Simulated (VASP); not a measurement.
# TaSe2 in VASP: single point with PBEsol+D3(BJ)

Aim: the single point of TaSe2 with PBEsol+D3(BJ).

Everything below comes from runs of VASP 6.6.1. Logs are shortened: lines on timing, memory, paths and dates and some standing lists are left out, and cuts for length are marked.

**1. The cell of the first run**

The cell holds a slab with vacuum, 3 atoms: a = 3.421 Å, b = 3.421 Å, c = 25.180 Å, α = 90.00°, β = 90.00°, γ = 120.00°.

**2. Single point, PBEsol+D3(BJ)**

File INCAR:

```
SYSTEM = TaSe2
  PREC = Accurate
  ENCUT = 400
  EDIFF = 1E-6
  ISMEAR = 0
  SIGMA = 0.04
  LREAL = .False.
  LASPH = .True.
  NELM = 120
  ALGO = Normal
  ISIF = 2
  LWAVE = .False.
  LCHARG = .True.
  LDIPOL = .True.
  IDIPOL = 3
  DIPOL = 0.5 0.5 0.630
  GGA = PS
  IVDW = 12
  LELF = .True.
  LVHAR = .True.
  LVACPOTAV = .True.
  NBANDS = 18
  GGA_COMPAT = .False.
  NELMDL = -8
```

File KPOINTS:

```
Automatic mesh
0
Gamma
  12 12 1
  0 0 0
```

File POSCAR:

```
TaSe2
1.0
    3.4211012561      0.0000000000      0.0000000000
   -1.7105506280      2.9627605967      0.0000000000
    0.0000000000      0.0000000000     25.1800000000
Se Ta
2 1
Direct
    0.3333333333      0.6666666667      0.5642710301
    0.3333333333      0.6666666667      0.6962163572
    0.6666666667      0.3333333333      0.6300442992
```

Potentials or basis: VASP PAW PBE potentials, release 64 (Se, Ta_pv).

On the command line:

```console
$ cat potpaw_PBE.64/Se/POTCAR potpaw_PBE.64/Ta_pv/POTCAR > POTCAR
$ mpirun -np 1 vasp_std > vasp.out
```

OUTCAR:

```text
SYSTEM = TaSe2
   PREC = Accurate
   ENCUT = 400
   EDIFF = 1E-6
   ISMEAR = 0
   LREAL = .False.
   LASPH = .True.
   NELM = 120
   ISIF = 2
   GGA = PS
   IVDW = 12
   NELMDL = -8
 IVDW          = 12

 ion  position               nearest neighbor table
   1  0.333  0.667  0.564-   3 2.58   3 2.58   3 2.58
   2  0.333  0.667  0.696-   3 2.58   3 2.58   3 2.58
   3  0.667  0.333  0.630-   1 2.58   1 2.58   1 2.58   2 2.58   2 2.58   2 2.58

  LATTYP: Found a hexagonal cell.
 ALAT       =     3.4211012561
 C/A-ratio  =     7.3602030794

  Lattice vectors:

 A1 = (   3.4211012561,   0.0000000000,   0.0000000000)
 A2 = (  -1.7105506280,   2.9627605967,   0.0000000000)
 A3 = (   0.0000000000,   0.0000000000,  25.1800000000)

Analysis of symmetry for initial positions (statically):
=====================================================================
 Subroutine PRICEL returns:
 Original cell was already a primitive cell.

 Routine SETGRP: Setting up the symmetry group for a
 hexagonal supercell.

 Subroutine GETGRP returns: Found  6 space group operations
 (whereof  6 operations were pure point group operations)
 out of a pool of 24 trial point group operations.

The static configuration has the point symmetry C_3v.

Analysis of symmetry for dynamics (positions and initial velocities):
=====================================================================
 Subroutine PRICEL returns:
 Original cell was already a primitive cell.

 Routine SETGRP: Setting up the symmetry group for a
 hexagonal supercell.

 Subroutine GETGRP returns: Found  6 space group operations
 (whereof  6 operations were pure point group operations)
 out of a pool of 24 trial point group operations.

The dynamic configuration has the point symmetry C_3v.

 Subroutine INISYM returns: Found  6 space group operations
 (whereof  6 operations are pure point group operations),
 and found     1 'primitive' translations

----------------------------------------------------------------------------------------

                                     Primitive cell

  volume of cell :     255.2221

  direct lattice vectors                    reciprocal lattice vectors
     3.421101256  0.000000000  0.000000000     0.292303538  0.168761526  0.000000000
    -1.710550628  2.962760597  0.000000000     0.000000000  0.337523052  0.000000000
     0.000000000  0.000000000 25.180000000     0.000000000  0.000000000  0.039714059

  length of vectors
     3.421101256  3.421101256 25.180000000     0.337523052  0.337523052  0.039714059

  position of ions in fractional coordinates (direct lattice)
     0.333333333  0.666666667  0.564271030
     0.333333333  0.666666667  0.696216357
     0.666666667  0.333333333  0.630044299

  ion indices of the primitive-cell ions
   primitive index   ion index
                 1           1
                 2           2
                 3           3

----------------------------------------------------------------------------------------

 KPOINTS: Automatic mesh

Automatic generation of k-mesh.
 Grid dimensions read from file:
 generate k-points for:   12   12    1

 Generating k-lattice:

  Cartesian coordinates                     Fractional coordinates (reciprocal lattice)
     0.024358628  0.014063461  0.000000000     0.083333333  0.000000000  0.000000000
     0.000000000  0.028126921  0.000000000     0.000000000  0.083333333  0.000000000
     0.000000000  0.000000000  0.039714059     0.000000000  0.000000000  1.000000000

  Length of vectors
     0.028126921  0.028126921  0.039714059

  Shift w.r.t. Gamma in fractional coordinates (k-lattice)
     0.000000000  0.000000000  0.000000000

 Subroutine IBZKPT returns following result:
 ===========================================

 Found     19 irreducible k-points:

 Following reciprocal coordinates:
            Coordinates               Weight
  0.000000  0.000000  0.000000      1.000000
  0.083333 -0.000000  0.000000      6.000000
  0.166667 -0.000000  0.000000      6.000000
  0.250000 -0.000000  0.000000      6.000000
  0.333333 -0.000000  0.000000      6.000000
  0.416667 -0.000000  0.000000      6.000000
[... 11 lines left out ...]
  0.333333  0.250000  0.000000     12.000000
  0.333333  0.333333  0.000000      2.000000
   k-points           NKPTS =     19   k-points in BZ     NKDIM =     19   number of bands    NBANDS=     18
   number of dos      NEDOS =    301   number of ions     NIONS =      3
   total plane-waves  NPLWV =  96768
   dimension x,y,z NGX =    24 NGY =   24 NGZ =  168
   dimension x,y,z NGXF=    48 NGYF=   48 NGZF=  336
   ions per type =               2   1
   NGX,Y,Z   is equivalent  to a cutoff of  11.66, 11.66, 11.09 a.u.
   NGXF,Y,Z  is equivalent  to a cutoff of  23.33, 23.33, 22.18 a.u.
 SYSTEM =  TaSe2
   PREC   = accura    normal or accurate (medium, high low for compatibility)
   ISTART =      0    job   : 0-new  1-cont  2-samecut
   ICHARG =      2    charge: 1-file 2-atom 10-const
   ISPIN  =      1    spin polarized calculation?
   LNONCOLLINEAR =      F non collinear calculations
   LSORBIT =      F    spin-orbit coupling
   LASPH  =      T    aspherical Exc in radial PAW
   ENCUT  =  400.0 eV  29.40 Ry    5.42 a.u.   5.58  5.58 41.06*2*pi/ulx,y,z
   NELM   =    120;   NELMIN=  2; NELMDL= -8     # of ELM steps
   EDIFF  = 0.1E-05   stopping-criterion for ELM
   LREAL  =      F    real-space projection
   EDIFFG = 0.1E-04   stopping-criterion for IOM
   NSW    =      0    number of steps for IOM
   IBRION =     -1    ionic relax: 0-MD 1-quasi-New 2-CG
   NFREE  =      0    steps in history (QN), initial steepest desc. (CG)
   ISIF   =      2    stress and relaxation
   ISYM   =      2    0-nonsym 1-usesym 2-fastsym
   POTIM  = 0.5000    time-step for ionic-motion
   TEBEG  =    0.0;   TEEND  =   0.0 temperature during run
   PSTRESS=    0.0 pullay stress
   NELECT =      23.0000    total number of electrons
   NUPDOWN=      -1.0000    fix difference up-down
   EMIN   =  10.00;   EMAX   =-10.00  energy-range for DOS
   EFERMI =   0.00;   METHOD = LEGACY
   ISMEAR =     0;   SIGMA  =   0.04  broadening in eV -4-tet -1-fermi 0-gaus
   EFERMI_NEDOS =   21; number of points for ismear=-14 and -15
   IALGO  =     38    algorithm
   IMIX   =      4    mixing-type and parameters
     AMIX     =   0.40;   BMIX     =  1.00
     AMIX_MAG =   1.60;   BMIX_MAG =  1.00
  volume/ion in A,a.u.               =      85.07       574.11
  Fermi-wavevector in a.u.,A,eV,Ry     =   0.733970  1.387001  7.329612  0.538711
  Thomas-Fermi vector in A             =   1.826808
   LORBIT       =      0    0 simple, 1 ext, 2 COOP (PROOUT), +10 PAW based schemes
   GGA     = PS    functional components
   LHFCALC =     F    Hartree Fock is set to
   AEXX    =    0.0000 exact exchange contribution
   IVDW    =    12    specifies the selected vdW correction
   LEPSILON=     F    determine dielectric tensor
   LRPA    =     F    only Hartree local field effects (RPA)
 non-spin polarized calculation
 Gauss-broadening in eV      SIGMA  =   0.04
  energy-cutoff  :      400.00
  volume of cell :      255.22
 maximum number of plane-waves:      4727
 NGX is ok and might be reduce to    24
   NGX = 11   NGY = 11   NGZ = 83

 dipolmoment           0.000000      0.000000     -0.000001 electrons x Angstroem

 number of electron      23.0000003 magnetization

 dipolmoment           0.000000      0.000000      0.000986 electrons x Angstroem

 Free energy of the ion-electron system (eV)
  ---------------------------------------------------
  ext. energy  EPLUGINS =         0.00000000
  ---------------------------------------------------
  free energy    TOTEN  =       -22.67953189 eV

  energy without entropy =      -22.67763411  energy(sigma->0) =      -22.67858300

 E-fermi :  -3.0673     XC(G=0):  -3.0641

 val. band max:       -3.0957437988   @ k =   0.1667   0.1667   0.0000
 cond. band min:      -2.9399173164   @ k =   0.3333   0.1667   0.0000
 fundamental gap:      0.1558264824
 Fermi energy:        -3.0673037738

 k-point     1 :       0.0000    0.0000    0.0000
  band No.  band energies     occupation
      1     -37.5171      2.00000
      2     -37.4333      2.00000
      3     -37.4333      2.00000
      4     -17.1863      2.00000
      5     -15.9048      2.00000
      6      -8.5788      2.00000
[... 10 lines left out ...]
     17       1.2479      0.00000
     18       2.1668      0.00000

 k-point     2 :       0.0833   -0.0000    0.0000
  band No.  band energies     occupation
      1     -37.5140      2.00000
      2     -37.4489      2.00000
      3     -37.4369      2.00000
      4     -17.0941      2.00000
      5     -15.8658      2.00000
      6      -8.4578      2.00000
[... 10 lines left out ...]
     17       1.7459      0.00000
     18       2.2990      0.00000

 k-point     3 :       0.1667   -0.0000    0.0000
  band No.  band energies     occupation
      1     -37.5054      2.00000
      2     -37.4914      2.00000
      3     -37.4467      2.00000
      4     -16.8317      2.00000
      5     -15.7549      2.00000
      6      -8.1216      2.00000
[... 10 lines left out ...]
     17       2.3964      0.00000
     18       2.6611      0.00000

 k-point     4 :       0.2500   -0.0000    0.0000
  band No.  band energies     occupation
      1     -37.5488      2.00000
      2     -37.4936      2.00000
      3     -37.4600      2.00000
      4     -16.4432      2.00000
      5     -15.5920      2.00000
      6      -7.7050      2.00000
[... 10 lines left out ...]
     17       2.9024      0.00000
     18       3.2166      0.00000

 k-point     5 :       0.3333   -0.0000    0.0000
  band No.  band energies     occupation
      1     -37.6055      2.00000
      2     -37.4818      2.00000
      3     -37.4733      2.00000
      4     -16.0081      2.00000
      5     -15.4131      2.00000
      6      -7.9639      2.00000
[... 10 lines left out ...]
     17       3.0898      0.00000
     18       3.8528      0.00000

 k-point     6 :       0.4167   -0.0000    0.0000
  band No.  band energies     occupation
      1     -37.6466      2.00000
      2     -37.4830      2.00000
      3     -37.4732      2.00000
      4     -15.6477      2.00000
      5     -15.2697      2.00000
      6      -8.5168      2.00000
[... 10 lines left out ...]
     17       2.2613      0.00000
     18       4.0607      0.00000

 k-point     7 :       0.5000   -0.0000    0.0000
  band No.  band energies     occupation
      1     -37.6615      2.00000
      2     -37.4866      2.00000
      3     -37.4700      2.00000
      4     -15.5039      2.00000
      5     -15.2140      2.00000
      6      -8.7342      2.00000
[... 10 lines left out ...]
     17       2.0615      0.00000
     18       4.2890      0.00000

 k-point     8 :       0.0833    0.0833    0.0000
  band No.  band energies     occupation
      1     -37.5081      2.00000
      2     -37.4772      2.00000
      3     -37.4443      2.00000
      4     -16.9167      2.00000
      5     -15.7907      2.00000
      6      -8.2273      2.00000
[... 10 lines left out ...]
     17       2.2647      0.00000
     18       2.5453      0.00000
[... 124 lines left out ...]
     17       3.7753      0.00000
     18       4.1082      0.00000

 k-point    15 :       0.3333    0.1667    0.0000
  band No.  band energies     occupation
      1     -37.6331      2.00000
      2     -37.5158      2.00000
      3     -37.4701      2.00000
      4     -15.5227      2.00000
      5     -15.2079      2.00000
      6      -8.2170      2.00000
[... 10 lines left out ...]
     17       2.9171      0.00000
     18       4.6500      0.00000

 k-point    16 :       0.4167    0.1667    0.0000
  band No.  band energies     occupation
      1     -37.6430      2.00000
      2     -37.5220      2.00000
      3     -37.4673      2.00000
      4     -15.3971      2.00000
      5     -15.1568      2.00000
      6      -8.3669      2.00000
[... 10 lines left out ...]
     17       2.3913      0.00000
     18       5.0984      0.00000

 k-point    17 :       0.2500    0.2500    0.0000
  band No.  band energies     occupation
      1     -37.6197      2.00000
      2     -37.5294      2.00000
      3     -37.4701      2.00000
      4     -15.5289      2.00000
      5     -15.2059      2.00000
      6      -7.9610      2.00000
[... 10 lines left out ...]
     17       3.5058      0.00000
     18       4.5470      0.00000

 k-point    18 :       0.3333    0.2500    0.0000
  band No.  band energies     occupation
      1     -37.6227      2.00000
      2     -37.5520      2.00000
      3     -37.4657      2.00000
      4     -15.3352      2.00000
      5     -15.1226      2.00000
      6      -7.9760      2.00000
[... 10 lines left out ...]
     17       3.0302      0.00000
     18       4.3202      0.00000

 k-point    19 :       0.3333    0.3333    0.0000
  band No.  band energies     occupation
      1     -37.6065      2.00000
      2     -37.5778      2.00000
      3     -37.4642      2.00000
      4     -15.2655      2.00000
      5     -15.0896      2.00000
      6      -7.7490      2.00000
[... 10 lines left out ...]
     17       3.2744      0.00000
     18       3.6860      0.00000

------------------------ aborting loop because EDIFF is reached ----------------------------------------

 Edisp (eV)   -0.81492

 E8    (eV) :    -0.5728

  FORCE on cell =-STRESS in cart. coord.  units (eV):
  Direction    XX          YY          ZZ          XY          YZ          ZX
  --------------------------------------------------------------------------------------
  -------------------------------------------------------------------------------------
  Total      -0.64190    -0.64190     0.25879    -0.00000     0.00000     0.00000
  in kB      -4.02956    -4.02956     1.62455    -0.00000     0.00000     0.00000
  external pressure =       -2.14 kB  Pullay stress =        0.00 kB

 VOLUME and BASIS-vectors are now :
 -----------------------------------------------------------------------------
  energy-cutoff  :      400.00
  volume of cell :      255.22
      direct lattice vectors                 reciprocal lattice vectors
     3.421101256  0.000000000  0.000000000     0.292303538  0.168761526  0.000000000
    -1.710550628  2.962760597  0.000000000     0.000000000  0.337523052  0.000000000
     0.000000000  0.000000000 25.180000000     0.000000000  0.000000000  0.039714059

 POSITION                                       TOTAL-FORCE (eV/Angst)
 -----------------------------------------------------------------------------------
     -0.00000      1.97517     14.20834         0.000000     -0.000000     -0.139902
     -0.00000      1.97517     17.53073        -0.000000      0.000000      0.034020
      1.71055      0.98759     15.86452        -0.000000     -0.000000      0.105882
 -----------------------------------------------------------------------------------
    total drift:                               -0.000000      0.000000     -0.000522

  FREE ENERGIE OF THE ION-ELECTRON SYSTEM (eV)
  ---------------------------------------------------
  free  energy   TOTEN  =       -23.4944567282 eV

  energy  without entropy=      -23.4925589500  energy(sigma->0) =      -23.49350784

 vacuum level on the upper side and lower side of the slab         2.421         2.404
```

Wall time 95 s (1 thread of Intel Xeon Platinum 8375C at 2.90GHz (Ice Lake), shared host); peak memory 0.31 GiB.

Results:

- Free energy: -23.4945 eV
- Largest force: 0.140 eV/Å
- Band gap on the k mesh: zero (an odd number of electrons rules out a gap without spin polarisation)
- Dispersion energy per atom: -0.272 eV

Forces in eV/Å, atoms in the order of the input:
```
Se   0.000  0.000 -0.140
Se   0.000  0.000  0.034
Ta   0.000  0.000  0.106
```

Caveat: the PAW data sets were made with another functional, which shifts forces and pressure a little; spin-orbit coupling is left out, which moves the levels of the heavy elements.
